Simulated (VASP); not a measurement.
# W: single point with PBE

W:

```
W
1.0
    -1.58234    1.58234    1.58234
     1.58234   -1.58234    1.58234
     1.58234    1.58234   -1.58234
W
1
Direct
  0.00000 0.00000 0.00000
```

```
Program             : VASP 6.6.1
Task                : single point
Functional          : PBE
Potentials or basis : VASP PAW PBE potentials, release 64 (W_sv)
Cutoff              : 500 eV
k mesh              : 24 × 24 × 24
Occupations         : gaussian, width 0.1 eV
Spin                : no spin polarisation
```

```yaml
Pressure: 6.2 GPa
Band_gap_on_the_k_mesh: zero (bands 7 and 8 overlap by 6.40 eV)
```

Levels at points of the mesh, in eV from the Fermi level:
| k point | band 5 | band 6 | band 7 | band 8 | band 9 | band 10 |
| --- | --- | --- | --- | --- | --- | --- |
| (0.00, 0.00, 0.00) | -9.68 | -1.27 | -1.27 | -1.27 | 2.22 | 2.22 |
| (0.50, 0.00, 0.00) | -6.32 | -3.61 | 0.64 | 2.11 | 3.09 | 6.11 |
| (0.50, 0.50, 0.50) | -5.88 | -5.88 | 5.13 | 5.13 | 5.13 | 8.21 |

It took 71 s on 1 thread of Intel Xeon 8481C, on a shared host, peak memory 0.18 GiB.

Caveat: the cell stands under pressure; spin-orbit coupling is left out, which moves the levels of the heavy elements.
